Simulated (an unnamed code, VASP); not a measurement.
**Two plane-wave programs on SnO2**

Contents of INCAR:

```
SYSTEM = SnO2
PREC = Accurate
ENCUT = 600
EDIFF = 1E-6
ISMEAR = -1
SIGMA = 0.05
LREAL = .FALSE.
LASPH = .TRUE.
NELM = 80
ALGO = Normal
ISIF = 3
LWAVE = .FALSE.
LCHARG = .FALSE.
GGA = RE
IVDW = 12
IBRION = 2
NSW = 60
EDIFFG = -0.01
```

The input KPOINTS:

```
Automatic mesh
0
G
  6 6 8
  0 0 0
```

The input POSCAR:

```
SnO2
1.0
    4.7880040000      0.0000000000      0.0000000000
    0.0000000000      4.8665820000      0.0000000000
    0.0000000000      0.0000000000      3.2408980000
Sn O
2 4
Direct
    0.0000000000      0.0000000000      0.0000000000
    0.5000000000      0.5000000000      0.5000000000
    0.7081450000      0.6789580000      0.0000000000
    0.2081450000      0.8210420000      0.5000000000
    0.7918550000      0.1789580000      0.5000000000
    0.2918550000      0.3210420000      0.0000000000
```

Contents of input.yaml:

```yaml
crystal:
  lattice:
    - [4.788004, 0.0, 0.0]
    - [0.0, 4.866582, 0.0]
    - [0.0, 0.0, 3.240898]
  atoms:
    - { symbol: Sn, position: [0.0, 0.0, 0.0] }
    - { symbol: Sn, position: [0.5, 0.5, 0.5] }
    - { symbol: O, position: [0.708145, 0.678958, 0.0] }
    - { symbol: O, position: [0.208145, 0.821042, 0.5] }
    - { symbol: O, position: [0.791855, 0.178958, 0.5] }
    - { symbol: O, position: [0.291855, 0.321042, 0.0] }
hamiltonian:
  xc: revpbe
  pseudopotentials: { kind: paw }
  dispersion: d3bj
kpoints:
  mp_grid: { grid: [6, 6, 8] }
scf:
  occupations: { method: fermi_dirac, width: 0.05 }
output:
  forces: true
  stress: true
  eigenvalues: true
  write_density: true
  write_potential: true
  elf: true
  volumetric_format: npy
relax:
  f_tol: 0.01
  max_steps: 40
  cell: { stress_tol: 0.05 }
```

Alike in both runs: task relaxation of cell and atoms; functional revPBE; dispersion D3(BJ); k mesh 6 × 6 × 8; occupations fermi-dirac, width 0.05 eV; no spin polarisation.

```csv
,VASP,unnamed code
version,VASP 6.6.1,unnamed code
potentials or method,"VASP PAW PBE potentials, release 64 (Sn_d, O)",unnamed-code PAW
plane-wave cutoff (eV),600,420
valence electrons in the cell,52,52
```

VASP gave:

| Property | Result |
| --- | --- |
| gap on the k mesh at the Fermi level, each at its own relaxed structure (eV) | 0.85 |
| relaxed volume (Å³/atom) | 12.40 |
| relaxed length of the cell vector where the two differ most in proportion (Å) | 3.236 |

Q: Which values does the unnamed code return?

A: gap on the k mesh at the Fermi level, each at its own relaxed structure (eV): 0.89; relaxed volume (Å³/atom): 12.38; relaxed length of the cell vector where the two differ most in proportion (Å): 3.232.

VASP's potentials were made for PBE, not for revPBE.

Noted on the unnamed code's run: the plane-wave basis is chosen anew once the cell has moved, so the energies of steps on either side of that aren't comparable.

How long it took:

- unnamed code: 50 s of wall time on 2 threads of an Intel Xeon at 2.1 GHz (Emerald Rapids), started by `dft run input.yaml --threads 2 --pin off --max-ram 5632MiB --backend cpu --events-out ev --progress --plain --runs-dir out`.

Each time is that of a single run on a shared host, so it is rough. The unnamed code's time covers its whole relaxation, of 8 steps. The unnamed code was a development build.
